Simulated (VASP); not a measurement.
# NaCl (Fm-3m) in VASP: elastic constants with PBE

Aim: the elastic constants of NaCl with PBE.

Program: VASP 6.6.1. These are calculated values, not measurements. Logs are shortened: lines on timing, memory, paths and dates and some standing lists are left out, and cuts for length are marked.

**1. The cell of the first run**

It takes space group Fm-3m (No. 225, cubic). Conventional cell: a = 5.357 Å, b = 5.357 Å, c = 5.357 Å, α = 90.00°, β = 90.00°, γ = 90.00°. Na (site symmetry m-3m) has 6 Cl at 2.68 Å within 3.5 Å. Within 3.5 Å of Cl (site symmetry m-3m) lie 6 Na at 2.68 Å.

**2. Elastic constants, PBE**

INCAR

```
PREC     = Accurate       # precision mode
ENCUT    = 600            # plane-wave cutoff, eV
EDIFF    = 1E-8           # SCF threshold, eV
ISMEAR   = 0              # smearing method
SIGMA    = 0.01           # smearing width, eV
LREAL    = F              # projectors in reciprocal space
LASPH    = T              # aspherical terms in the spheres
NELM     = 60             # most SCF steps
ALGO     = Normal         # electronic algorithm
ISIF     = 3              # what is computed and relaxed
LWAVE    = F              # write WAVECAR
LCHARG   = F              # write CHGCAR
GGA      = PE             # functional
IBRION   = 6              # ionic algorithm
NFREE    = 2            
POTIM    = 0.015          # step
NSW      = 1              # ionic steps
```

KPOINTS

```
regular mesh
0
Gamma
  8 8 8
```

POSCAR

```
NaCl
1.0
    0.0000000000      2.6784744727      2.6784744727
    2.6784744727      0.0000000000      2.6784744727
    2.6784744727      2.6784744727      0.0000000000
Na Cl
1 1
Direct
    0.0000000000      0.0000000000      0.0000000000
    0.5000000000      0.5000000000      0.5000000000
```

Potentials or basis: VASP PAW PBE potentials, release 64 (Na_pv, Cl).

The run is started by

```sh
cat potpaw_PBE.64/Na_pv/POTCAR potpaw_PBE.64/Cl/POTCAR > POTCAR
mpirun -np 1 vasp_std > vasp.out
```

OUTCAR:

```text
PREC = Accurate
   ENCUT = 600
   EDIFF = 1E-8
   ISMEAR = 0
   LREAL = F
   LASPH = T
   NELM = 60
   ISIF = 3
   GGA = PE
   IBRION = 6
   NFREE = 2
   POTIM = 0.015
   NSW = 1

 ion  position               nearest neighbor table
   1  0.000  0.000  0.000-   2 2.68   2 2.68   2 2.68   2 2.68   2 2.68   2 2.68
   2  0.500  0.500  0.500-   1 2.68   1 2.68   1 2.68   1 2.68   1 2.68   1 2.68

  LATTYP: Found a face centered cubic cell.
 ALAT       =     5.3569489454

  Lattice vectors:

 A1 = (   0.0000000000,   2.6784744727,   2.6784744727)
 A2 = (   2.6784744727,   0.0000000000,   2.6784744727)
 A3 = (   2.6784744727,   2.6784744727,   0.0000000000)

Analysis of symmetry for initial positions (statically):
=====================================================================
 Subroutine PRICEL returns:
 Original cell was already a primitive cell.

 Routine SETGRP: Setting up the symmetry group for a
 face centered cubic supercell.

 Subroutine GETGRP returns: Found 48 space group operations
 (whereof 48 operations were pure point group operations)
 out of a pool of 48 trial point group operations.

The static configuration has the point symmetry O_h .

Analysis of symmetry for dynamics (positions and initial velocities):
=====================================================================
 Subroutine PRICEL returns:
 Original cell was already a primitive cell.

 Routine SETGRP: Setting up the symmetry group for a
 face centered cubic supercell.

 Subroutine GETGRP returns: Found 48 space group operations
 (whereof 48 operations were pure point group operations)
 out of a pool of 48 trial point group operations.

The dynamic configuration has the point symmetry O_h .

 Subroutine INISYM returns: Found 48 space group operations
 (whereof 48 operations are pure point group operations),
 and found     1 'primitive' translations

----------------------------------------------------------------------------------------

                                     Primitive cell

  volume of cell :      38.4320

  direct lattice vectors                    reciprocal lattice vectors
     0.000000000  2.678474473  2.678474473    -0.186673424  0.186673424  0.186673424
     2.678474473  0.000000000  2.678474473     0.186673424 -0.186673424  0.186673424
     2.678474473  2.678474473  0.000000000     0.186673424  0.186673424 -0.186673424

  length of vectors
     3.787934926  3.787934926  3.787934926     0.323327854  0.323327854  0.323327854

  position of ions in fractional coordinates (direct lattice)
     0.000000000  0.000000000  0.000000000
     0.500000000  0.500000000  0.500000000

  ion indices of the primitive-cell ions
   primitive index   ion index
                 1           1
                 2           2

----------------------------------------------------------------------------------------

 KPOINTS: regular mesh

Automatic generation of k-mesh.
 Grid dimensions read from file:
 generate k-points for:    8    8    8

 Generating k-lattice:

  Cartesian coordinates                     Fractional coordinates (reciprocal lattice)
[... 112 lines left out ...]

  FORCE on cell =-STRESS in cart. coord.  units (eV):
  Direction    XX          YY          ZZ          XY          YZ          ZX
  --------------------------------------------------------------------------------------
  -------------------------------------------------------------------------------------
  Total        1.6071451      1.6071451      1.6071451      0.0000000      0.0000000      0.0000000
  in kB       66.9997435     66.9997435     66.9997435      0.0000000      0.0000000      0.0000000
  external PRESSURE =      66.9997435 kB  Pullay stress =       0.0000000 kB
[... 89 lines left out ...]
  FREE ENERGIE OF THE ION-ELECTRON SYSTEM (eV)
  ---------------------------------------------------
  free  energy   TOTEN  =        -6.6135015483 eV

  energy  without entropy=       -6.6135015483  energy(sigma->0) =       -6.61350155

[... ionic steps 4 to 14 ...]

--------------------------------------- Ionic step       15  -------------------------------------------

 number of electron      13.9999996 magnetization

------------------------ aborting loop because EDIFF is reached ----------------------------------------
[... 67 lines left out ...]
--------------------------------------- Ionic step       17  -------------------------------------------

 number of electron      13.9999996 magnetization

 Free energy of the ion-electron system (eV)
  ---------------------------------------------------
  ext. energy  EPLUGINS =         0.00000000
  ---------------------------------------------------
  free energy    TOTEN  =        -6.64051230 eV

  energy without entropy =       -6.64051230  energy(sigma->0) =       -6.64051230

 E-fermi :   0.4155     XC(G=0):  -8.8474

 val. band max:        0.2650097044   @ k =   0.0000   0.0000   0.0000
 cond. band min:       6.0398657837   @ k =   0.0000   0.0000   0.0000
 fundamental gap:      5.7748560792
 Fermi energy:         0.4154783043

 k-point     1 :       0.0000    0.0000    0.0000
  band No.  band energies     occupation
      1     -20.3066      2.00000
      2     -20.3065      2.00000
      3     -20.3065      2.00000
      4     -12.7989      2.00000
      5       0.2650      2.00000
      6       0.2650      2.00000
      7       0.2650      2.00000
      8       6.0399      0.00000
      9      11.5032      0.00000
     10      11.5032      0.00000
     11      11.5033      0.00000
[... 309 lines left out ...]
 k-point    24 :      -0.3750    0.2500    0.1250
  band No.  band energies     occupation
      1     -20.3545      2.00000
      2     -20.3220      2.00000
      3     -20.3146      2.00000
      4     -12.2254      2.00000
      5      -1.8365      2.00000
      6      -0.7310      2.00000
      7      -0.2831      2.00000
      8       8.9763      0.00000
      9      10.3579      0.00000
     10      11.2657      0.00000
     11      12.5551      0.00000

 [... further k-points ...]

------------------------ aborting loop because EDIFF is reached ----------------------------------------

  FORCE on cell =-STRESS in cart. coord.  units (eV):
  Direction    XX          YY          ZZ          XY          YZ          ZX
  --------------------------------------------------------------------------------------
  -------------------------------------------------------------------------------------
  Total        1.6108780      1.6067000      1.6067000     -0.0000000      0.0000000     -0.0000000
  in kB       67.1553614     66.9811895     66.9811895     -0.0000000      0.0000000     -0.0000000
  external PRESSURE =      67.0392468 kB  Pullay stress =       0.0000000 kB
[... 17 lines left out ...]
  FREE ENERGIE OF THE ION-ELECTRON SYSTEM (eV)
  ---------------------------------------------------
  free  energy   TOTEN  =        -6.6405123004 eV

  energy  without entropy=       -6.6405123004  energy(sigma->0) =       -6.64051230

 INTERNAL STRAIN TENSORS FROM STRAINED CELLS
 ============================================

 INTERNAL STRAIN TENSOR FOR ION    1 for displacements in x,y,z  (eV/Angst):
          X           Y           Z          XY          YZ          ZX
  --------------------------------------------------------------------------------
  x     0.00000    -0.00000     0.00000    -0.00000     0.00000     0.00000
  y     0.00000     0.00000    -0.00000     0.00000    -0.00000     0.00000
  z     0.00000     0.00000    -0.00000     0.00000     0.00000    -0.00000

 INTERNAL STRAIN TENSORS FROM DISPLACED ATOMS
 ============================================

 INTERNAL STRAIN TENSOR FOR ION    1 for displacements in x,y,z  (eV/Angst):
          X           Y           Z          XY          YZ          ZX
  --------------------------------------------------------------------------------
  x     0.00000     0.00000     0.00000     0.00000     0.00000     0.00000
  y     0.00000     0.00000     0.00000     0.00000     0.00000     0.00000
  z     0.00000     0.00000     0.00000     0.00000     0.00000     0.00000

 INTERNAL STRAIN TENSOR FOR ION    2 for displacements in x,y,z  (eV/Angst):
          X           Y           Z          XY          YZ          ZX
  --------------------------------------------------------------------------------
  x     0.00000     0.00000     0.00000     0.00000     0.00000     0.00000
  y     0.00000     0.00000     0.00000     0.00000     0.00000     0.00000
  z     0.00000     0.00000     0.00000     0.00000     0.00000     0.00000

 Eigenvectors and eigenvalues of the dynamical matrix
 ----------------------------------------------------

   1 f  =    6.941561 THz    43.615115 2PiTHz  231.545556 cm-1    28.707977 meV
             X         Y         Z           dx          dy          dz
      0.000000  0.000000  0.000000     0.000000    0.778800    0.000000
      2.678474  2.678474  2.678474     0.000000   -0.627272    0.000000
[... 21 lines left out ...]
   6 f/i=    0.000676 THz     0.004245 2PiTHz    0.022534 cm-1     0.002794 meV
             X         Y         Z           dx          dy          dz
      0.000000  0.000000  0.000000     0.000000    0.000000   -0.627272
      2.678474  2.678474  2.678474     0.000000    0.000000   -0.778800

--------------------------------------------------------------------------------------------------------

 ELASTIC MODULI CONTR FROM IONIC RELAXATION (kBar)
 Direction    XX          YY          ZZ          XY          YZ          ZX
 --------------------------------------------------------------------------------
 XX           0.0000      0.0000      0.0000      0.0000      0.0000      0.0000
 YY           0.0000      0.0000      0.0000      0.0000      0.0000      0.0000
 ZZ           0.0000      0.0000      0.0000      0.0000      0.0000      0.0000
 XY           0.0000      0.0000      0.0000      0.0000      0.0000      0.0000
 YZ           0.0000      0.0000      0.0000      0.0000      0.0000      0.0000
 ZX           0.0000      0.0000      0.0000      0.0000      0.0000      0.0000
 --------------------------------------------------------------------------------

 TOTAL ELASTIC MODULI (kBar)
 Direction    XX          YY          ZZ          XY          YZ          ZX
 --------------------------------------------------------------------------------
 XX        1063.8205    147.9256    147.9256     -0.0000      0.0000      0.0000
 YY         147.9256   1063.8205    147.9256      0.0000     -0.0000      0.0000
 ZZ         147.9256    147.9256   1063.8205      0.0000     -0.0000     -0.0000
 XY          -0.0000      0.0000      0.0000    129.9714      0.0000     -0.0000
 YZ           0.0000     -0.0000     -0.0000      0.0000    129.9714      0.0000
 ZX           0.0000      0.0000     -0.0000     -0.0000      0.0000    129.9714
 --------------------------------------------------------------------------------
```

Run time: 13 min. Hardware: 1 thread of Intel Xeon 8259CL, shared host; peak memory 0.27 GiB.

What came out:

| Item | Value |
| --- | --- |
| Elastic constants C11, C12, C44 | 113, 21, 13 GPa |
| Voigt bulk modulus | 52 GPa |
| Highest phonon frequency at Γ, LO-TO splitting left out | 232 cm⁻¹ |

Phonon frequencies in cm⁻¹ (negative: imaginary):
| q point | frequencies |
| --- | --- |
| (0.000, 0.000, 0.000) | 0 0 0 232 232 232 |

Elastic tensor in Voigt notation (GPa, in the Cartesian axes of the cell as first typed):
```
113  21  21   0   0   0
 21 113  21   0   0   0
 21  21 113   0   0   0
  0   0   0  13   0   0
  0   0   0   0  13   0
  0   0   0   0   0  13
```

Clamped-ion elastic tensor (GPa):
```
113  21  21   0   0   0
 21 113  21   0   0   0
 21  21 113   0   0   0
  0   0   0  13   0   0
  0   0   0   0  13   0
  0   0   0   0   0  13
```

Pressure term: the cell is under a pressure of 6.7 GPa, the mean of the first three numbers on the first "in kB" line of OUTCAR. By convention, VASP's IBRION = 6 tables give the curvature of the energy in logarithmic strain, while the moduli and stability follow from the slopes of stress against strain. In a stressed cell the two differ by the pressure in the nine constants of the upper-left block (C11, C12, …, C33). So 6.7 GPa was added to those nine, and the others, such as C44, are unchanged. That makes C11 113 GPa in place of 106, and the Voigt bulk modulus 52 GPa in place of 45. The table in the OUTCAR excerpt is as VASP printed it.

Caveat: the cell is under stress, which shifts elastic constants.
